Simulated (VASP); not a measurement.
# MgGe16 (a cell with a defect) in VASP: single point with PBEsol

Aim: the single point of MgGe16 (a cell with a defect) with PBEsol.

All numbers are computed with VASP 6.6.1; they aren't measurements. Logs are shortened: lines on timing, memory, paths and dates and some standing lists are left out, and cuts for length are marked.

## Step 1: The cell of the first run

The cell holds a defect, 17 atoms: a = 11.351 Å, b = 5.676 Å, c = 5.676 Å, α = 90.00°, β = 90.00°, γ = 90.00°.

## Step 2: Single point, PBEsol

Contents of INCAR:

```
SYSTEM = MgGe16
ALGO     = Normal         ! electronic algorithm
EDIFF    = 1E-6           ! SCF threshold, eV
ENCUT    = 520            ! plane-wave cutoff, eV
GGA      = PS             ! functional
ISIF     = 2              ! what is computed and relaxed
ISMEAR   = -1             ! smearing method
LASPH    = .TRUE.         ! aspherical terms in the spheres
LCHARG   = .FALSE.        ! write CHGCAR
LREAL    = Auto         
LWAVE    = .FALSE.        ! write WAVECAR
NBANDS   = 127            ! bands
NELM     = 60             ! most SCF steps
PREC     = Accurate       ! precision mode
SIGMA    = 0.05           ! smearing width, eV
```

Contents of KPOINTS:

```
Automatic mesh
0
Gamma
  2 2 2
  0.5 0.5 0.5
```

Contents of POSCAR:

```
MgGe16
1.0
   11.3511840000      0.0000000000      0.0000000000
    0.0000000000      5.6755920000      0.0000000000
    0.0000000000      0.0000000000      5.6755920000
Ge Mg
16 1
Direct
    0.9975500000      0.9570040000      0.9810370000
    0.4977970000      0.0034830000      0.0227990000
    0.1302720000      0.2459650000      0.2480710000
    0.6220780000      0.2585720000      0.2543280000
    0.2566390000      0.5141830000      0.0083960000
    0.7468190000      0.4762850000      0.9975380000
    0.3703390000      0.7374760000      0.2339520000
    0.8706450000      0.7447890000      0.2621240000
    0.2753120000      0.9910610000      0.5077610000
    0.7499610000      0.9786400000      0.4781430000
    0.3665530000      0.2658460000      0.7572700000
    0.8788620000      0.2315490000      0.7183240000
    0.0031950000      0.5080990000      0.4964430000
    0.4993430000      0.5081240000      0.5095020000
    0.1350370000      0.7574910000      0.7448580000
    0.6175880000      0.7557700000      0.7244060000
    0.3776000000      0.8751890000      0.7568350000
```

Potentials or basis: VASP PAW PBE potentials, release 64 (Ge_d, Mg).

The run is started by

```console
> cat potpaw_PBE.64/Ge_d/POTCAR potpaw_PBE.64/Mg/POTCAR > POTCAR
> mpirun -np 1 vasp_std > vasp.out
```

OUTCAR:

```text
SYSTEM = MgGe16
   EDIFF = 1E-6
   ENCUT = 520
   GGA = PS
   ISIF = 2
   ISMEAR = -1
   LASPH = .TRUE.
   LREAL = Auto
   NELM = 60
   PREC = Accurate

 ion  position               nearest neighbor table
   1  0.998  0.957  0.981-  15 2.35   8 2.46  12 2.54   3 2.69
   2  0.498  0.003  0.023-  17 2.16   7 2.41   4 2.41  16 2.59  11 2.59
   3  0.130  0.246  0.248-   5 2.50  13 2.51   9 2.64   1 2.69
   4  0.622  0.259  0.254-   6 2.38   2 2.41  14 2.46  10 2.50
   5  0.257  0.514  0.008-   7 2.22  11 2.36  15 2.46   3 2.50  17 2.85
   6  0.747  0.476  0.998-   4 2.38   8 2.56  12 2.59  16 2.66
   7  0.370  0.737  0.234-   5 2.22   9 2.38   2 2.41  14 2.51  17 2.82  17 3.07
   8  0.871  0.745  0.262-  10 2.27  13 2.42   1 2.46   6 2.56
   9  0.275  0.991  0.508-  17 1.94  11 2.35   7 2.38  15 2.47   3 2.64
  10  0.750  0.979  0.478-   8 2.27  16 2.41  12 2.46   4 2.50
  11  0.367  0.266  0.757-  17 2.22   9 2.35   5 2.36  14 2.48   2 2.59
  12  0.879  0.232  0.718-  13 2.46  10 2.46   1 2.54   6 2.59
  13  0.003  0.508  0.496-   8 2.42  12 2.46  15 2.50   3 2.51
  14  0.499  0.508  0.510-  16 2.29   4 2.46  11 2.48   7 2.51  17 2.87
  15  0.135  0.757  0.745-   1 2.35   5 2.46   9 2.47  13 2.50  17 2.83
  16  0.618  0.756  0.724-  14 2.29  10 2.41   2 2.59   6 2.66  17 2.81
  17  0.378  0.875  0.757-   9 1.94   2 2.16  11 2.22  16 2.81   7 2.82  15 2.83   5 2.85  14 2.87
                             7 3.07

  LATTYP: Found a simple tetragonal cell.
 ALAT       =     5.6755920000
 C/A-ratio  =     2.0000000000

  Lattice vectors:

 A1 = (   0.0000000000,   5.6755920000,   0.0000000000)
 A2 = (   0.0000000000,   0.0000000000,   5.6755920000)
 A3 = (  11.3511840000,   0.0000000000,   0.0000000000)

Analysis of symmetry for initial positions (statically):
=====================================================================
 Subroutine PRICEL returns:
 Original cell was already a primitive cell.

 Routine SETGRP: Setting up the symmetry group for a
 simple tetragonal supercell.

 Subroutine GETGRP returns: Found  1 space group operations
 (whereof  1 operations were pure point group operations)
 out of a pool of 16 trial point group operations.

The static configuration has the point symmetry C_1 .

Analysis of symmetry for dynamics (positions and initial velocities):
=====================================================================
 Subroutine PRICEL returns:
 Original cell was already a primitive cell.

 Routine SETGRP: Setting up the symmetry group for a
 simple tetragonal supercell.

 Subroutine GETGRP returns: Found  1 space group operations
 (whereof  1 operations were pure point group operations)
 out of a pool of 16 trial point group operations.

The dynamic configuration has the point symmetry C_1 .

 Subroutine INISYM returns: Found  1 space group operations
 (whereof  1 operations are pure point group operations),
 and found     1 'primitive' translations

----------------------------------------------------------------------------------------

                                     Primitive cell

  volume of cell :     365.6483

  direct lattice vectors                    reciprocal lattice vectors
    11.351184000  0.000000000  0.000000000     0.088096537  0.000000000  0.000000000
     0.000000000  5.675592000  0.000000000     0.000000000  0.176193074  0.000000000
     0.000000000  0.000000000  5.675592000     0.000000000  0.000000000  0.176193074

  length of vectors
    11.351184000  5.675592000  5.675592000     0.088096537  0.176193074  0.176193074

  position of ions in fractional coordinates (direct lattice)
     0.997550000  0.957004000  0.981037000
     0.497797000  0.003483000  0.022799000
     0.130272000  0.245965000  0.248071000
     0.622078000  0.258572000  0.254328000
     0.256639000  0.514183000  0.008396000
     0.746819000  0.476285000  0.997538000
[... 9 lines left out ...]
     0.617588000  0.755770000  0.724406000
     0.377600000  0.875189000  0.756835000

  ion indices of the primitive-cell ions
   primitive index   ion index
                 1           1
                 2           2
                 3           3
                 4           4
                 5           5
                 6           6
[... 9 lines left out ...]
                16          16
                17          17

----------------------------------------------------------------------------------------

 KPOINTS: Automatic mesh

Automatic generation of k-mesh.
 Grid dimensions read from file:
 generate k-points for:    2    2    2

 Generating k-lattice:

  Cartesian coordinates                     Fractional coordinates (reciprocal lattice)
     0.044048268  0.000000000  0.000000000     0.500000000  0.000000000  0.000000000
     0.000000000  0.088096537  0.000000000     0.000000000  0.500000000  0.000000000
     0.000000000  0.000000000  0.088096537     0.000000000  0.000000000  0.500000000

  Length of vectors
     0.044048268  0.088096537  0.088096537

  Shift w.r.t. Gamma in fractional coordinates (k-lattice)
     0.500000000  0.500000000  0.500000000

 Subroutine IBZKPT returns following result:
 ===========================================

 Found      4 irreducible k-points:

 Following reciprocal coordinates:
            Coordinates               Weight
  0.250000  0.250000  0.250000      2.000000
  0.250000 -0.250000  0.250000      2.000000
  0.250000 -0.250000 -0.250000      2.000000
  0.250000  0.250000 -0.250000      2.000000
   k-points           NKPTS =      4   k-points in BZ     NKDIM =      4   number of bands    NBANDS=    127
   number of dos      NEDOS =    301   number of ions     NIONS =     17
   total plane-waves  NPLWV = 148176
   dimension x,y,z NGX =    84 NGY =   42 NGZ =   42
   dimension x,y,z NGXF=   168 NGYF=   84 NGZF=   84
   ions per type =              16   1
   NGX,Y,Z   is equivalent  to a cutoff of  12.30, 12.30, 12.30 a.u.
   NGXF,Y,Z  is equivalent  to a cutoff of  24.60, 24.60, 24.60 a.u.
 SYSTEM =  MgGe16
   PREC   = accura    normal or accurate (medium, high low for compatibility)
   ISTART =      0    job   : 0-new  1-cont  2-samecut
   ICHARG =      2    charge: 1-file 2-atom 10-const
   ISPIN  =      1    spin polarized calculation?
   LNONCOLLINEAR =      F non collinear calculations
   LSORBIT =      F    spin-orbit coupling
   LASPH  =      T    aspherical Exc in radial PAW
   ENCUT  =  520.0 eV  38.22 Ry    6.18 a.u.  21.11 10.55 10.55*2*pi/ulx,y,z
   NELM   =     60;   NELMIN=  2; NELMDL= -5     # of ELM steps
   EDIFF  = 0.1E-05   stopping-criterion for ELM
   LREAL  =      T    real-space projection
   EDIFFG = 0.1E-04   stopping-criterion for IOM
   NSW    =      0    number of steps for IOM
   IBRION =     -1    ionic relax: 0-MD 1-quasi-New 2-CG
   NFREE  =      0    steps in history (QN), initial steepest desc. (CG)
   ISIF   =      2    stress and relaxation
   ISYM   =      2    0-nonsym 1-usesym 2-fastsym
   POTIM  = 0.5000    time-step for ionic-motion
   TEBEG  =    0.0;   TEEND  =   0.0 temperature during run
   PSTRESS=    0.0 pullay stress
   NELECT =     226.0000    total number of electrons
   NUPDOWN=      -1.0000    fix difference up-down
   EMIN   =  10.00;   EMAX   =-10.00  energy-range for DOS
   EFERMI =   0.00;   METHOD = LEGACY
   ISMEAR =    -1;   SIGMA  =   0.05  broadening in eV -4-tet -1-fermi 0-gaus
   EFERMI_NEDOS =   21; number of points for ismear=-14 and -15
   IALGO  =     38    algorithm
   IMIX   =      4    mixing-type and parameters
     AMIX     =   0.40;   BMIX     =  1.00
     AMIX_MAG =   1.60;   BMIX_MAG =  1.00
  volume/ion in A,a.u.               =      21.51       145.15
  Fermi-wavevector in a.u.,A,eV,Ry     =   1.394515  2.635251 26.458864  1.944672
  Thomas-Fermi vector in A             =   2.518056
   LORBIT       =      0    0 simple, 1 ext, 2 COOP (PROOUT), +10 PAW based schemes
   GGA     = PS    functional components
   LHFCALC =     F    Hartree Fock is set to
   AEXX    =    0.0000 exact exchange contribution
   IVDW    =     0    specifies the selected vdW correction
   LEPSILON=     F    determine dielectric tensor
   LRPA    =     F    only Hartree local field effects (RPA)
 non-spin polarized calculation
  energy-cutoff  :      520.00
  volume of cell :      365.65
 maximum number of plane-waves:      9854
 NGX is ok and might be reduce to    84

 number of electron     226.0000059 magnetization

 Free energy of the ion-electron system (eV)
  ---------------------------------------------------
  ext. energy  EPLUGINS =         0.00000000
  ---------------------------------------------------
  free energy    TOTEN  =       -72.99968736 eV

  energy without entropy =      -72.95825726  energy(sigma->0) =      -72.97897231

 E-fermi :   5.5866     XC(G=0): -10.2584

 val. band max:        5.5209279161   @ k =   0.2500  -0.2500  -0.2500
 cond. band min:       5.6639447090   @ k =   0.2500   0.2500  -0.2500
 fundamental gap:      0.1430167929
 Fermi energy:         5.5866488732

 k-point     1 :       0.2500    0.2500    0.2500
  band No.  band energies     occupation
      1     -19.9852      2.00000
      2     -19.9749      2.00000
      3     -19.9112      2.00000
      4     -19.9030      2.00000
      5     -19.8901      2.00000
      6     -19.8787      2.00000
[... 117 lines left out ...]
    124       8.2266      0.00000
    125       8.3723      0.00000

 k-point     2 :       0.2500   -0.2500    0.2500
  band No.  band energies     occupation
      1     -19.9856      2.00000
      2     -19.9774      2.00000
      3     -19.9086      2.00000
      4     -19.8961      2.00000
      5     -19.8926      2.00000
      6     -19.8762      2.00000
[... 117 lines left out ...]
    124       8.2148      0.00000
    125       8.3172      0.00000

 k-point     3 :       0.2500   -0.2500   -0.2500
  band No.  band energies     occupation
      1     -19.9852      2.00000
      2     -19.9749      2.00000
      3     -19.9112      2.00000
      4     -19.9030      2.00000
      5     -19.8901      2.00000
      6     -19.8788      2.00000
[... 117 lines left out ...]
    124       8.1902      0.00000
    125       8.4157      0.00000

 k-point     4 :       0.2500    0.2500   -0.2500
  band No.  band energies     occupation
      1     -19.9856      2.00000
      2     -19.9774      2.00000
      3     -19.9087      2.00000
      4     -19.8961      2.00000
      5     -19.8926      2.00000
      6     -19.8763      2.00000
[... 117 lines left out ...]
    124       8.1836      0.00000
    125       8.4115      0.00000
 [bands above 125 left out]

------------------------ aborting loop because EDIFF is reached ----------------------------------------

  FORCE on cell =-STRESS in cart. coord.  units (eV):
  Direction    XX          YY          ZZ          XY          YZ          ZX
  --------------------------------------------------------------------------------------
  -------------------------------------------------------------------------------------
  Total       12.4546367     22.1880576     26.5836489      1.2696633      4.6234514      9.9345987
  in kB       54.5730402     97.2224068    116.4827662      5.5633406     20.2587844     43.5308765
  external PRESSURE =      89.4260711 kB  Pullay stress =       0.0000000 kB

 VOLUME and BASIS-vectors are now :
 -----------------------------------------------------------------------------
  energy-cutoff  :      520.00
  volume of cell :      365.65
      direct lattice vectors                 reciprocal lattice vectors
    11.351184000  0.000000000  0.000000000     0.088096537  0.000000000  0.000000000
     0.000000000  5.675592000  0.000000000     0.000000000  0.176193074  0.000000000
     0.000000000  0.000000000  5.675592000     0.000000000  0.000000000  0.176193074

 POSITION                                       TOTAL-FORCE (eV/Angst)
 -----------------------------------------------------------------------------------
     11.32337      5.43156      5.56797        -0.241924      1.675565      0.685796
      5.65059      0.01977      0.12940         2.823293      1.465860      2.005398
      1.47874      1.39600      1.40795        -0.236938     -0.650014     -0.097547
      7.06132      1.46755      1.44346         0.139399     -0.556650      0.468439
      2.91316      2.91829      0.04765        -1.886659     -1.198012     -1.116094
      8.47728      2.70320      5.66162         0.557741      0.900829     -1.010015
[... 9 lines left out ...]
      7.01036      4.28944      4.11143         1.386976      0.268569      1.890600
      4.28621      4.96722      4.29549         3.179335     -7.878597      3.820777
 -----------------------------------------------------------------------------------
    total drift:                               -0.000731      0.002344     -0.005245

  FREE ENERGIE OF THE ION-ELECTRON SYSTEM (eV)
  ---------------------------------------------------
  free  energy   TOTEN  =       -72.9996873584 eV

  energy  without entropy=      -72.9582572634  energy(sigma->0) =      -72.97897231
```

It took 7.9 min on 1 thread of Intel Xeon 8481C, shared host; peak memory 0.45 GiB.

Results:

```yaml
Free_energy: -72.9997 eV
Pressure: 8.9 GPa
Largest_force: 10.899 eV/Å
Band_gap_on_the_k_mesh: 0.14 eV
```

Forces on the atoms (eV/Å):
```
Ge  -0.242  1.676  0.686
Ge   2.823  1.466  2.005
Ge  -0.237 -0.650 -0.098
Ge   0.139 -0.557  0.468
Ge  -1.887 -1.198 -1.116
Ge   0.558  0.901 -1.010
Ge   1.715  0.462  1.306
Ge   0.628 -1.341 -1.800
Ge  -7.189  3.341 -7.480
Ge  -0.829  1.703  0.773
Ge   1.059  3.894  0.432
Ge  -0.229  0.007  0.995
Ge   0.504 -0.393  0.218
Ge  -1.204 -0.894 -0.759
Ge  -0.176 -0.807 -0.334
Ge   1.387  0.269  1.891
Mg   3.179 -7.879  3.821
```

Levels at points of the mesh, in eV from the valence-band top:
```tsv
k point	band 111	band 112	band 113	band 114	band 115	band 116
(0.25, 0.25, 0.25)	-1.66	-0.93	-0.07	0.32	0.49	0.66
```

Caveat: the k points lie up to 0.55 Å⁻¹ apart; the PAW data sets were made with another functional, which shifts forces and pressure a little.
